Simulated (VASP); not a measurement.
# MgAl7N8 (a cell with a defect) in VASP: relaxation of the atoms with PBE

Aim: the relaxation of the atoms of MgAl7N8 (a cell with a defect) with PBE.

All numbers are computed with VASP 6.6.1; they aren't measurements. Logs are shortened: lines on timing, memory, paths and dates and some standing lists are left out, and cuts for length are marked.

## Step 1: The cell of the first run

The cell holds a defect, 16 atoms: a = 5.018 Å, b = 6.260 Å, c = 6.260 Å, α = 120.00°, β = 90.00°, γ = 90.00°.

## Step 2: Relaxation of the atoms, PBE, collinear spin

INCAR reads:

```
SYSTEM = MgAl7N8
PREC = Accurate
ENCUT = 520
EDIFF = 1E-6
ISMEAR = 0
SIGMA = 0.01
LREAL = Auto
LASPH = .TRUE.
NELM = 150
ALGO = Normal
ISIF = 2
LWAVE = .FALSE.
LCHARG = .FALSE.
ISPIN = 2
MAGMOM = 0.2 0 0 0 0 0 0 0 0.2 0 0 0 0.2 0.2 0 0.2
LORBIT = 11
GGA = PE
IBRION = 2
NSW = 65
EDIFFG = -0.025
KPAR = 2
NCORE = 2
```

KPOINTS reads:

```
Automatic mesh
0
G
  2 2 2
  0 0 0
```

POSCAR reads:

```
MgAl7N8
1.0
    0.0000000000      0.0000000000      5.0179604231
   -3.1302455677     -5.4217443634      0.0000000000
    6.2604911353      0.0000000000      0.0000000000
Mg Al N
1 7 8
Direct
    0.9842507955      0.1588891893      0.8298831471
    0.9992286462      0.1666666667      0.3333333333
    0.9992286462      0.6666666667      0.8333333333
    0.9992286462      0.6666666667      0.3333333333
    0.4992286462      0.3333333333      0.1666666667
    0.4992286462      0.3333333333      0.6666666667
    0.4992286462      0.8333333333      0.1666666667
    0.4992286462      0.8333333333      0.6666666667
    0.3750562245      0.1639152746      0.8346706178
    0.3807713538      0.1666666667      0.3333333333
    0.3807713538      0.6666666667      0.8333333333
    0.3807713538      0.6666666667      0.3333333333
    0.8925078740      0.3379575940      0.1759452301
    0.8772407879      0.3279116193      0.6714609340
    0.8807713538      0.8333333333      0.1666666667
    0.8834094330      0.8296320317      0.6663705740
```

Potentials or basis: VASP PAW PBE potentials, release 64 (Mg, Al, N).

Command:

```bash
$ cat potpaw_PBE.64/Mg/POTCAR potpaw_PBE.64/Al/POTCAR potpaw_PBE.64/N/POTCAR > POTCAR
$ mpirun -np 4 vasp_std > vasp.out
```

OUTCAR:

```text
SYSTEM = MgAl7N8
   PREC = Accurate
   ENCUT = 520
   EDIFF = 1E-6
   ISMEAR = 0
   LREAL = Auto
   LASPH = .TRUE.
   NELM = 150
   ISIF = 2
   ISPIN = 2
   LORBIT = 11
   GGA = PE
   IBRION = 2
   NSW = 65
   EDIFFG = -0.025

 ion  position               nearest neighbor table
   1  0.984  0.159  0.830-  14 1.86  16 1.86  13 1.93   9 1.96   8 3.01   5 3.04   6 3.05   3 3.09
                             4 3.10   2 3.13   8 3.13   2 3.13   5 3.16   4 3.17   6 3.17   3 3.17
   2  0.999  0.167  0.333-  13 1.86  15 1.90  10 1.91  14 1.93   5 3.09   5 3.09   6 3.09   6 3.09
                             7 3.09   7 3.09   1 3.13   3 3.13   3 3.13   4 3.13   4 3.13   1 3.13
   3  0.999  0.667  0.833-  16 1.88  15 1.90  11 1.91  14 1.94   8 3.09   8 3.09   7 3.09   7 3.09
                             6 3.09   6 3.09   1 3.09   4 3.13   4 3.13   2 3.13   2 3.13   1 3.17
   4  0.999  0.667  0.333-  13 1.86  16 1.90  15 1.90  12 1.91   7 3.09   7 3.09   8 3.09   8 3.09
                             5 3.09   5 3.09   1 3.10   3 3.13   3 3.13   2 3.13   2 3.13   1 3.17
   5  0.499  0.333  0.167-  10 1.90  12 1.90   9 1.90  13 1.97   1 3.04   2 3.09   2 3.09   4 3.09
                             4 3.09   6 3.13   6 3.13   8 3.13   8 3.13   7 3.13   7 3.13   1 3.16
   6  0.499  0.333  0.667-  14 1.90  10 1.90  11 1.90   9 1.93   1 3.05   2 3.09   2 3.09   3 3.09
                             3 3.09   5 3.13   5 3.13   7 3.13   7 3.13   8 3.13   8 3.13   1 3.17
   7  0.499  0.833  0.167-  12 1.90  11 1.90  10 1.90  15 1.91   4 3.09   4 3.09   3 3.09   3 3.09
                             2 3.09   2 3.09   8 3.13   8 3.13   6 3.13   6 3.13   5 3.13   5 3.13
   8  0.499  0.833  0.667-   9 1.90  11 1.90  12 1.90  16 1.93   1 3.01   3 3.09   3 3.09   4 3.09
                             4 3.09   1 3.13   7 3.13   7 3.13   5 3.13   5 3.13   6 3.13   6 3.13
   9  0.375  0.164  0.835-   8 1.90   5 1.90   6 1.93   1 1.96
  10  0.381  0.167  0.333-   5 1.90   6 1.90   7 1.90   2 1.91
  11  0.381  0.667  0.833-   8 1.90   7 1.90   6 1.90   3 1.91
  12  0.381  0.667  0.333-   7 1.90   8 1.90   5 1.90   4 1.91
  13  0.893  0.338  0.176-   2 1.86   4 1.86   1 1.93   5 1.97
  14  0.877  0.328  0.671-   1 1.86   6 1.90   2 1.93   3 1.94
  15  0.881  0.833  0.167-   4 1.90   3 1.90   2 1.90   7 1.91
  16  0.883  0.830  0.666-   1 1.86   3 1.88   4 1.90   8 1.93

  LATTYP: Found a hexagonal cell.
 ALAT       =     6.2604911354
 C/A-ratio  =     0.8015282371

  Lattice vectors:

 A1 = (  -3.1302455677,  -5.4217443634,   0.0000000000)
 A2 = (   6.2604911353,   0.0000000000,   0.0000000000)
 A3 = (   0.0000000000,   0.0000000000,   5.0179604231)

Analysis of symmetry for initial positions (statically):
=====================================================================
 Subroutine PRICEL returns:
 Original cell was already a primitive cell.

 Routine SETGRP: Setting up the symmetry group for a
 hexagonal supercell.

 Subroutine GETGRP returns: Found  1 space group operations
 (whereof  1 operations were pure point group operations)
 out of a pool of 24 trial point group operations.

The static configuration has the point symmetry C_1 .

Analysis of symmetry for dynamics (positions and initial velocities):
=====================================================================
 Subroutine PRICEL returns:
 Original cell was already a primitive cell.

 Routine SETGRP: Setting up the symmetry group for a
 hexagonal supercell.

 Subroutine GETGRP returns: Found  1 space group operations
 (whereof  1 operations were pure point group operations)
 out of a pool of 24 trial point group operations.

The dynamic configuration has the point symmetry C_1 .

Analysis of structural, dynamic, and magnetic symmetry:
=====================================================================
 Subroutine PRICEL returns:
 Original cell was already a primitive cell.

 Routine SETGRP: Setting up the symmetry group for a
 hexagonal supercell.

 Subroutine GETGRP returns: Found  1 space group operations
 (whereof  1 operations were pure point group operations)
 out of a pool of 24 trial point group operations.

The overall configuration has the point symmetry C_1 .

 Subroutine INISYM returns: Found  1 space group operations
 (whereof  1 operations are pure point group operations),
 and found     1 'primitive' translations

----------------------------------------------------------------------------------------

                                     Primitive cell

  volume of cell :     170.3235

  direct lattice vectors                    reciprocal lattice vectors
[... 89 lines left out ...]
   PREC   = accura    normal or accurate (medium, high low for compatibility)
   ISTART =      0    job   : 0-new  1-cont  2-samecut
   ICHARG =      2    charge: 1-file 2-atom 10-const
   ISPIN  =      2    spin polarized calculation?
   LNONCOLLINEAR =      F non collinear calculations
   LSORBIT =      F    spin-orbit coupling
   LASPH  =      T    aspherical Exc in radial PAW
   ENCUT  =  520.0 eV  38.22 Ry    6.18 a.u.   9.33 11.64 11.64*2*pi/ulx,y,z
   NELM   =    150;   NELMIN=  2; NELMDL= -5     # of ELM steps
   EDIFF  = 0.1E-05   stopping-criterion for ELM
   LREAL  =      T    real-space projection
   EDIFFG = -.3E-01   stopping-criterion for IOM
   NSW    =     65    number of steps for IOM
   IBRION =      2    ionic relax: 0-MD 1-quasi-New 2-CG
   NFREE  =      1    steps in history (QN), initial steepest desc. (CG)
   ISIF   =      2    stress and relaxation
   ISYM   =      2    0-nonsym 1-usesym 2-fastsym
   POTIM  = 0.5000    time-step for ionic-motion
   TEBEG  =    0.0;   TEEND  =   0.0 temperature during run
   PSTRESS=    0.0 pullay stress
   NELECT =      63.0000    total number of electrons
   NUPDOWN=      -1.0000    fix difference up-down
   EMIN   =  10.00;   EMAX   =-10.00  energy-range for DOS
   EFERMI =   0.00;   METHOD = LEGACY
   ISMEAR =     0;   SIGMA  =   0.01  broadening in eV -4-tet -1-fermi 0-gaus
   EFERMI_NEDOS =   21; number of points for ismear=-14 and -15
   IALGO  =     38    algorithm
   IMIX   =      4    mixing-type and parameters
     AMIX     =   0.40;   BMIX     =  1.00
     AMIX_MAG =   1.60;   BMIX_MAG =  1.00
  volume/ion in A,a.u.               =      10.65        71.84
  Fermi-wavevector in a.u.,A,eV,Ry     =   1.175159  2.220729 18.789641  1.381000
  Thomas-Fermi vector in A             =   2.311545
   LORBIT       =     11    0 simple, 1 ext, 2 COOP (PROOUT), +10 PAW based schemes
   GGA     = PE    functional components
   LHFCALC =     F    Hartree Fock is set to
   AEXX    =    0.0000 exact exchange contribution
   IVDW    =     0    specifies the selected vdW correction
   LEPSILON=     F    determine dielectric tensor
   LRPA    =     F    only Hartree local field effects (RPA)
 conjugate gradient relaxation of ions
 spin polarized calculation
 Gauss-broadening in eV      SIGMA  =   0.01
  energy-cutoff  :      520.00
  volume of cell :      170.32
 maximum number of plane-waves:      4596
 NGX is ok and might be reduce to    40

--------------------------------------- Ionic step        1  -------------------------------------------

 number of electron      62.9999997 magnetization       0.7500036

 Free energy of the ion-electron system (eV)
  ---------------------------------------------------
  ext. energy  EPLUGINS =         0.00000000
  ---------------------------------------------------
  free energy    TOTEN  =      -112.72633283 eV

  energy without entropy =     -112.72597251  energy(sigma->0) =     -112.72615267

------------------------ aborting loop because EDIFF is reached ----------------------------------------

  FORCE on cell =-STRESS in cart. coord.  units (eV):
  Direction    XX          YY          ZZ          XY          YZ          ZX
  --------------------------------------------------------------------------------------
  -------------------------------------------------------------------------------------
  Total        6.1939223      7.7752504      2.7656107      1.2713911     -0.1121609      1.2589247
  in kB       58.2641836     73.1392151     26.0151876     11.9595564     -1.0550604     11.8422892
  external PRESSURE =      52.4728621 kB  Pullay stress =       0.0000000 kB
[... 131 lines left out ...]
  FREE ENERGIE OF THE ION-ELECTRON SYSTEM (eV)
  ---------------------------------------------------
  free  energy   TOTEN  =      -113.4690631681 eV

  energy  without entropy=     -113.4690627462  energy(sigma->0) =     -113.46906296

[... ionic steps 4 to 9 ...]

--------------------------------------- Ionic step       10  -------------------------------------------

 number of electron      62.9999999 magnetization       1.0000000

------------------------ aborting loop because EDIFF is reached ----------------------------------------
[... 95 lines left out ...]
--------------------------------------- Ionic step       12  -------------------------------------------

 number of electron      63.0000000 magnetization       1.0000000

 Free energy of the ion-electron system (eV)
  ---------------------------------------------------
  ext. energy  EPLUGINS =         0.00000000
  ---------------------------------------------------
  free energy    TOTEN  =      -113.54591928 eV

  energy without entropy =     -113.54514944  energy(sigma->0) =     -113.54553436

 E-fermi :   5.6717     XC(G=0): -10.7698

 val. band max:        5.6699510869   @ k =   0.5000  -0.0000   0.5000
 cond. band min:       5.6727257875   @ k =   0.5000   0.5000   0.0000
 fundamental gap:      0.0027747006
 Fermi energy:         5.6717165537

 spin component 1

 k-point     1 :       0.0000    0.0000    0.0000
  band No.  band energies     occupation
      1      -9.4979      1.00000
      2      -7.6647      1.00000
      3      -7.6576      1.00000
      4      -7.5168      1.00000
      5      -7.4600      1.00000
      6      -6.9381      1.00000
[... 341 lines left out ...]
     40      12.7638      0.00000
     41      14.2753      0.00000
 Fermi energy:         5.6717165537

 spin component 2

 k-point     1 :       0.0000    0.0000    0.0000
  band No.  band energies     occupation
      1      -9.3899      1.00000
      2      -7.5272      1.00000
      3      -7.5261      1.00000
      4      -7.4499      1.00000
      5      -7.2645      1.00000
      6      -6.7681      1.00000
[... 384 lines left out ...]
  FREE ENERGIE OF THE ION-ELECTRON SYSTEM (eV)
  ---------------------------------------------------
  free  energy   TOTEN  =      -113.5459192760 eV

  energy  without entropy=     -113.5451494405  energy(sigma->0) =     -113.54553436

 reached required accuracy - stopping structural energy minimisation

 total charge

# of ion       s       p       d       tot
------------------------------------------
    1        0.193   0.200   0.071   0.464
    2        0.371   0.450   0.000   0.821
    3        0.371   0.450   0.000   0.821
    4        0.371   0.451   0.000   0.822
    5        0.367   0.442   0.000   0.809
    6        0.367   0.441   0.000   0.808
[... 8 lines left out ...]
   15        1.222   2.633   0.000   3.854
   16        1.239   2.585   0.000   3.825
--------------------------------------------------
tot         12.604  24.210   0.071  36.886

 magnetization (x)

# of ion       s       p       d       tot
------------------------------------------
    1       -0.003   0.016   0.009   0.022
    2       -0.002  -0.000   0.000  -0.002
    3       -0.002  -0.001   0.000  -0.002
    4       -0.002  -0.001   0.000  -0.003
    5       -0.001  -0.002   0.000  -0.003
    6       -0.001  -0.001   0.000  -0.002
[... 8 lines left out ...]
   15       -0.000   0.008   0.000   0.008
   16        0.005   0.195   0.000   0.200
--------------------------------------------------
tot          0.005   0.700   0.009   0.714
```

It took 8 min on 4 MPI ranks of Intel Xeon Platinum 8259CL at 2.50GHz (Skylake/Cascade Lake), shared host; peak memory 0.26 GiB.

Results:

```
Free energy                                           : -113.5459 eV
Energy gained by relaxing                             : 51.2 meV/atom
Ionic steps                                           : 12
Pressure after relaxing                               : 5.3 GPa
Largest force after relaxing                          : 0.015 eV/Å
Band gap on the k mesh                                : zero (filled and empty bands overlap)
Net moment                                            : 1.00 μB per cell
Site moments                                          : Mg +0.02; Al -0.00; N +0.09, +0.01, +0.20, +0.19 (each value once) μB
Valence electrons inside the program's atomic spheres : Mg 0.46; Al 0.82, 0.81, 0.80 (each value once); N 3.82, 3.86, 3.83, 3.85 (each value once)
```

Forces in eV/Å, atoms in the order of the input:
```
Mg  -0.004 -0.007 -0.006
Al   0.000  0.015 -0.001
Al   0.009 -0.010 -0.006
Al  -0.008 -0.009  0.001
Al   0.005  0.003  0.008
Al  -0.001  0.003 -0.007
Al   0.008  0.004  0.003
Al   0.000 -0.002  0.006
N   -0.009 -0.005  0.004
N    0.002  0.010  0.003
N    0.005 -0.002  0.001
N    0.003  0.003  0.005
N   -0.006  0.004 -0.005
N   -0.008 -0.003 -0.008
N    0.006  0.002  0.008
N   -0.003 -0.007 -0.007
```

The path:
| step | energy change (eV) | largest force (eV/Å) | pressure (GPa) |
| --- | --- | --- | --- |
| 1 | 0.0000 | 3.6373 | 5.25 |
| 2 | -0.7359 | 0.6966 | 5.44 |
| 3 | -0.7427 | 0.6481 | 5.30 |
| 4 | -0.8062 | 0.2588 | 5.26 |
| 5 | -0.8066 | 0.2423 | 5.27 |
| 6 | -0.8161 | 0.0935 | 5.33 |
| 7 | -0.8163 | 0.0910 | 5.34 |
| 8 | -0.8183 | 0.0697 | 5.35 |
| 9 | -0.8184 | 0.0676 | 5.35 |
| 10 | -0.8193 | 0.0336 | 5.34 |
| 11 | -0.8194 | 0.0299 | 5.34 |
| 12 | -0.8196 | 0.0148 | 5.35 |

Final structure:
```
Mg Al N
1.0
     0.00000    0.00000    5.01796
    -3.13025   -5.42174    0.00000
     6.26049    0.00000    0.00000
Mg Al N
1 7 8
Direct
  0.99781 0.16501 0.83432
  0.00078 0.16399 0.33347
  0.00092 0.66638 0.83621
  0.00077 0.66734 0.33225
  0.49763 0.33458 0.17108
  0.49839 0.33392 0.66601
  0.49796 0.83289 0.16719
  0.49760 0.82839 0.66521
  0.40942 0.16516 0.83430
  0.37760 0.16436 0.33347
  0.37761 0.66642 0.83580
  0.37730 0.66710 0.33270
  0.87244 0.34489 0.19137
  0.87303 0.34367 0.65636
  0.87846 0.83297 0.16711
  0.87243 0.80791 0.65483
```

Caveat: the k points lie up to 0.63 Å⁻¹ apart.
